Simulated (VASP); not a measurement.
# Pt (Fm-3m) in VASP: single point with revPBE+D3(BJ)

Aim: the single point of Pt with revPBE+D3(BJ).

All numbers are computed with VASP 6.6.1; they aren't measurements. Logs are shortened: lines on timing, memory, paths and dates and some standing lists are left out, and cuts for length are marked.

### 1 The cell of the first run

The structure is cubic, space group Fm-3m (No. 225). Conventional cell: a = 3.920 Å, b = 3.920 Å, c = 3.920 Å, α = 90.00°, β = 90.00°, γ = 90.00°. Pt (site symmetry m-3m) has 12 Pt at 2.77 Å within 3.7 Å.

### 2 Single point, revPBE+D3(BJ)

Contents of INCAR:

```
SYSTEM = Pt
PREC     = Accurate       ! precision mode
ENCUT    = 500            ! plane-wave cutoff, eV
EDIFF    = 1E-6           ! SCF threshold, eV
ISMEAR   = 0              ! smearing method
SIGMA    = 0.1            ! smearing width, eV
LREAL    = .FALSE.        ! projectors in reciprocal space
LASPH    = .TRUE.         ! aspherical terms in the spheres
NELM     = 120            ! most SCF steps
ALGO     = Normal         ! electronic algorithm
ISIF     = 2              ! what is computed and relaxed
LWAVE    = .FALSE.        ! write WAVECAR
LCHARG   = .FALSE.        ! write CHGCAR
GGA      = RE             ! functional
IVDW     = 12             ! dispersion correction
NBANDS   = 11             ! bands
GGA_COMPAT= .FALSE.
```

Contents of KPOINTS:

```
regular mesh
0
G
  8 8 8
  0 0 0
```

Contents of POSCAR:

```
Pt
1.0
    0.0000000000      1.9600000000      1.9600000000
    1.9600000000      0.0000000000      1.9600000000
    1.9600000000      1.9600000000      0.0000000000
Pt
1
Direct
    0.0000000000      0.0000000000      0.0000000000
```

Potentials or basis: VASP PAW PBE potentials, release 64 (Pt).

On the command line:

```console
$ cat potpaw_PBE.64/Pt/POTCAR > POTCAR
$ mpirun -np 1 vasp_std > vasp.out
```

OUTCAR:

```text
SYSTEM = Pt
   PREC = Accurate
   ENCUT = 500
   EDIFF = 1E-6
   ISMEAR = 0
   LREAL = .FALSE.
   LASPH = .TRUE.
   NELM = 120
   ISIF = 2
   GGA = RE
   IVDW = 12
 IVDW          = 12

 ion  position               nearest neighbor table
   1  0.000  0.000  0.000-

  LATTYP: Found a face centered cubic cell.
 ALAT       =     3.9200000000

  Lattice vectors:

 A1 = (   0.0000000000,   1.9600000000,   1.9600000000)
 A2 = (   1.9600000000,   0.0000000000,   1.9600000000)
 A3 = (   1.9600000000,   1.9600000000,   0.0000000000)

Analysis of symmetry for initial positions (statically):
=====================================================================
 Subroutine PRICEL returns:
 Original cell was already a primitive cell.

 Routine SETGRP: Setting up the symmetry group for a
 face centered cubic supercell.

 Subroutine GETGRP returns: Found 48 space group operations
 (whereof 48 operations were pure point group operations)
 out of a pool of 48 trial point group operations.

The static configuration has the point symmetry O_h .

Analysis of symmetry for dynamics (positions and initial velocities):
=====================================================================
 Subroutine PRICEL returns:
 Original cell was already a primitive cell.

 Routine SETGRP: Setting up the symmetry group for a
 face centered cubic supercell.

 Subroutine GETGRP returns: Found 48 space group operations
 (whereof 48 operations were pure point group operations)
 out of a pool of 48 trial point group operations.

The dynamic configuration has the point symmetry O_h .

 Subroutine INISYM returns: Found 48 space group operations
 (whereof 48 operations are pure point group operations),
 and found     1 'primitive' translations

----------------------------------------------------------------------------------------

                                     Primitive cell

  volume of cell :      15.0591

  direct lattice vectors                    reciprocal lattice vectors
     0.000000000  1.960000000  1.960000000    -0.255102041  0.255102041  0.255102041
     1.960000000  0.000000000  1.960000000     0.255102041 -0.255102041  0.255102041
     1.960000000  1.960000000  0.000000000     0.255102041  0.255102041 -0.255102041

  length of vectors
     2.771858582  2.771858582  2.771858582     0.441849696  0.441849696  0.441849696

  position of ions in fractional coordinates (direct lattice)
     0.000000000  0.000000000  0.000000000

  ion indices of the primitive-cell ions
   primitive index   ion index
                 1           1

----------------------------------------------------------------------------------------

[... 80 lines left out ...]
   NELECT =      10.0000    total number of electrons
   NUPDOWN=      -1.0000    fix difference up-down
   EMIN   =  10.00;   EMAX   =-10.00  energy-range for DOS
   EFERMI =   0.00;   METHOD = LEGACY
   ISMEAR =     0;   SIGMA  =   0.10  broadening in eV -4-tet -1-fermi 0-gaus
   EFERMI_NEDOS =   21; number of points for ismear=-14 and -15
   IALGO  =     38    algorithm
   IMIX   =      4    mixing-type and parameters
     AMIX     =   0.40;   BMIX     =  1.00
     AMIX_MAG =   1.60;   BMIX_MAG =  1.00
  volume/ion in A,a.u.               =      15.06       101.62
  Fermi-wavevector in a.u.,A,eV,Ry     =   1.428265  2.699029 27.755077  2.039941
  Thomas-Fermi vector in A             =   2.548345
   LORBIT       =      0    0 simple, 1 ext, 2 COOP (PROOUT), +10 PAW based schemes
   GGA     = RE    functional components
   LHFCALC =     F    Hartree Fock is set to
   AEXX    =    0.0000 exact exchange contribution
   IVDW    =    12    specifies the selected vdW correction
   LEPSILON=     F    determine dielectric tensor
   LRPA    =     F    only Hartree local field effects (RPA)
 non-spin polarized calculation
 Gauss-broadening in eV      SIGMA  =   0.10
  energy-cutoff  :      500.00
  volume of cell :       15.06
 maximum number of plane-waves:       392
   NGX = 11   NGY = 11   NGZ = 11

 number of electron      10.0000001 magnetization

 Free energy of the ion-electron system (eV)
  ---------------------------------------------------
  ext. energy  EPLUGINS =         0.00000000
  ---------------------------------------------------
  free energy    TOTEN  =        -5.53866827 eV

  energy without entropy =       -5.52976299  energy(sigma->0) =       -5.53421563

 E-fermi :  11.2809     XC(G=0): -13.4682

 val. band max:       11.1410889763   @ k =  -0.3750   0.3750   0.0000
 cond. band min:      11.2843434220   @ k =  -0.2500   0.1250   0.0000
 fundamental gap:      0.1432544458
 Fermi energy:        11.2808737932

 k-point     1 :       0.0000    0.0000    0.0000
  band No.  band energies     occupation
      1       1.1413      2.00000
      2       7.5302      2.00000
      3       7.5302      2.00000
      4       7.5302      2.00000
      5       9.6772      2.00000
      6       9.6772      2.00000
      7      25.9741      0.00000
      8      30.9620      0.00000
      9      30.9620      0.00000
     10      30.9620      0.00000
     11      36.3134      0.00000
[... 309 lines left out ...]
 k-point    24 :      -0.3750    0.2500    0.1250
  band No.  band energies     occupation
      1       5.2856      2.00000
      2       6.5018      2.00000
      3       7.8796      2.00000
      4       8.6268      2.00000
      5      11.1217      1.97566
      6      15.7741      0.00000
      7      16.8833      0.00000
      8      26.1006      0.00000
      9      26.4362      0.00000
     10      30.5296      0.00000
     11      37.5458      0.00000

 [... further k-points ...]

------------------------ aborting loop because EDIFF is reached ----------------------------------------

 Edisp (eV)   -1.47229

 E8    (eV) :    -1.0538

  FORCE on cell =-STRESS in cart. coord.  units (eV):
  Direction    XX          YY          ZZ          XY          YZ          ZX
  --------------------------------------------------------------------------------------
  -------------------------------------------------------------------------------------
  Total      -0.39075    -0.39075    -0.39075     0.00000     0.00000     0.00000
  in kB     -41.57273   -41.57273   -41.57273     0.00000     0.00000     0.00000
  external pressure =      -41.57 kB  Pullay stress =        0.00 kB

 VOLUME and BASIS-vectors are now :
 -----------------------------------------------------------------------------
  energy-cutoff  :      500.00
  volume of cell :       15.06
      direct lattice vectors                 reciprocal lattice vectors
     0.000000000  1.960000000  1.960000000    -0.255102041  0.255102041  0.255102041
     1.960000000  0.000000000  1.960000000     0.255102041 -0.255102041  0.255102041
     1.960000000  1.960000000  0.000000000     0.255102041  0.255102041 -0.255102041

 POSITION                                       TOTAL-FORCE (eV/Angst)
 -----------------------------------------------------------------------------------
      0.00000      0.00000      0.00000        -0.000000      0.000000      0.000000
 -----------------------------------------------------------------------------------
    total drift:                                0.000000      0.000000      0.000000

  FREE ENERGIE OF THE ION-ELECTRON SYSTEM (eV)
  ---------------------------------------------------
  free  energy   TOTEN  =        -7.0109618253 eV

  energy  without entropy=       -7.0020565452  energy(sigma->0) =       -7.00650919
```

OSZICAR:

```text
N       E                     dE             d eps       ncg     rms          rms(c)
DAV:   1     0.379723257347E+02    0.37972E+02   -0.51025E+03   654   0.812E+02
DAV:   2    -0.541843561667E+01   -0.43391E+02   -0.41163E+02   731   0.175E+02
DAV:   3    -0.589967635997E+01   -0.48124E+00   -0.48016E+00   737   0.178E+01
DAV:   4    -0.590169455791E+01   -0.20182E-02   -0.20181E-02   734   0.131E+00
DAV:   5    -0.590171148577E+01   -0.16928E-04   -0.16928E-04   755   0.112E-01    0.128E+01
DAV:   6    -0.558357043097E+01    0.31814E+00   -0.67496E-01   686   0.672E+00    0.684E+00
DAV:   7    -0.554206113571E+01    0.41509E-01   -0.15676E-01   710   0.317E+00    0.243E+00
DAV:   8    -0.553889030422E+01    0.31708E-02   -0.66133E-03   704   0.695E-01    0.599E-01
DAV:   9    -0.553866564464E+01    0.22466E-03   -0.15090E-04   710   0.108E-01    0.623E-02
DAV:  10    -0.553866841262E+01   -0.27680E-05   -0.53597E-06   821   0.190E-02    0.462E-03
DAV:  11    -0.553866827279E+01    0.13983E-06   -0.38322E-08   406   0.186E-03
   1 F= -.70109618E+01 E0= -.70065092E+01  d E =-.890528E-02
```

stdout:

```text
POSCAR found type information on POSCAR Pt
 POSCAR found :  1 types and       1 ions
 scaLAPACK will be used
 -----------------------------------------------------------------------------
|                                                                             |
|                                                                             |
|     You enforced a specific xc type in the INCAR file but a different       |
|     I HOPE YOU KNOW WHAT YOU ARE DOING!                                     |
|                                                                             |
 -----------------------------------------------------------------------------

 LDA part: xc-table for (Slater+PW92), standard interpolation
 POSCAR, INCAR and KPOINTS ok, starting setup
 FFT: planning ... GRIDC
 FFT: planning ... GRID_SOFT
 FFT: planning ... GRID
 WAVECAR not read
 entering main loop
```

Wall time 5.4 s (1 thread of Intel Xeon 8481C, shared host); peak memory 0.14 GiB.

What came out:

```
Free energy                : -7.0110 eV
Pressure                   : -4.2 GPa
Band gap on the k mesh     : zero (bands 5 and 6 overlap by 2.23 eV)
Dispersion energy per atom : -1.472 eV
```

Levels at points of the mesh, in eV from the Fermi level:
| k point | band 3 | band 4 | band 5 | band 6 | band 7 | band 8 |
| --- | --- | --- | --- | --- | --- | --- |
| (0.00, 0.00, 0.00) | -3.75 | -3.75 | -1.60 | -1.60 | 14.69 | 19.68 |
| (0.50, 0.00, 0.00) | -3.82 | -0.39 | 0.07 | 0.07 | 5.92 | 14.27 |
| (0.50, 0.50, 0.00) | 0.03 | 0.52 | 0.52 | 1.86 | 8.97 | 11.49 |

Caveat: the cell stands under tension; the dispersion term is far too large for a dense solid, which distorts pressure and volume; the PAW data sets were made with another functional, which shifts forces and pressure a little; spin-orbit coupling is left out, which moves the levels of the heavy elements.

The gap in the log of VASP goes by the Fermi energy; the results here count the filled bands.